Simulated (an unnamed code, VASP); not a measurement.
# BN: VASP beside the unnamed code

```
CELL_PARAMETERS angstrom
0.00000 1.78994 1.78994
1.78994 0.00000 1.78994
1.78994 1.78994 0.00000
ATOMIC_POSITIONS crystal
B 0.00000 0.00000 0.00000
N 0.25000 0.25000 0.25000
```

Alike in both runs: functional LDA; k mesh 10 × 10 × 10; occupations gaussian, width 0.1 eV; no spin polarisation.

The unnamed code relaxed the structure, and its values are those at the end. VASP's run is a single point on that final structure, the one shown.

```csv
,VASP,unnamed code
version,VASP 6.6.1,unnamed code
potentials or method,"VASP PAW LDA potentials, release 64 (B, N), cutoff 600 eV","scalar-relativistic, plane waves, PAW"
valence electrons in the cell,8,8
```

The unnamed code gave:

| Quantity | Value |
| --- | --- |
| gap on the k mesh at the Fermi level (eV) | 4.39 |
| least direct gap on the mesh (eV) | 8.83 |
| pressure (GPa) | 0.0 |

Q: Estimate VASP's values.

A: gap on the k mesh at the Fermi level (eV): 4.38; least direct gap on the mesh (eV): 8.82; pressure (GPa): 1.0.

LDA's correlation is that of Perdew and Zunger in VASP and of Perdew and Wang (1992) in the unnamed code.

Cost of the runs:

|  | VASP | unnamed code |
| --- | --- | --- |
| wall time | not given | 1.4 s |
| run on | 1 core | 4 threads |
| processor | Intel Xeon Platinum 8375C (Ice Lake) | Arm Neoverse V1 |
| launch command | `mpirun -np 1 vasp_std > vasp.out` | `dft run input.yaml --threads 4 --pin off --max-ram 10240MiB --backend cpu --events-out ev --progress --plain --runs-dir out` |

Each run was timed once on a host shared with other jobs, which can slow it. The unnamed code's time covers its whole relaxation, of 4 steps. The unnamed code was a development build.
